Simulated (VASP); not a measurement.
Input of a VASP 6.6.1 run:

The input INCAR:

```
ALGO = Normal ; EDIFF = 1E-8
ENCUT = 520 ; GGA = RP
GGA_COMPAT = False ; ISIF = 2
ISMEAR = -1 ; LASPH = True
LCHARG = False ; LEFG = True
LREAL = False ; LWAVE = False
NBANDS = 14 ; NELM = 120
PREC = Accurate ; SIGMA = 0.05
```

KPOINTS

```
k-points
0
Gamma
  10 10 10
```

POSCAR

```
HfC
1.0
    0.0000000000      2.3171388429      2.3171388429
    2.3171388429      0.0000000000      2.3171388429
    2.3171388429      2.3171388429      0.0000000000
Hf C
1 1
Direct
    0.0000000000      0.0000000000      0.0000000000
    0.5000000000      0.5000000000      0.5000000000
```

Potentials or basis: VASP PAW PBE potentials, release 64 (Hf_pv, C).

Command:

```sh
$ cat potpaw_PBE.64/Hf_pv/POTCAR potpaw_PBE.64/C/POTCAR > POTCAR
$ mpirun -np 1 vasp_std > vasp.out
```

Q: Predict the band gap on the k mesh.

A: Zero (bands 7 and 8 overlap by 1.41 eV).

Q: Predict the pressure.

A: 6.1 GPa.

Caveat: the cell stands under pressure; the PAW data sets were made with another functional, which shifts forces and pressure a little; spin-orbit coupling is left out, which moves the levels of the heavy elements.

Cost: the VASP run behind this (2 atoms in its input) needed 15 s on one MPI rank of Intel Xeon (Emerald Rapids). The host was shared with other jobs, which can slow a run.
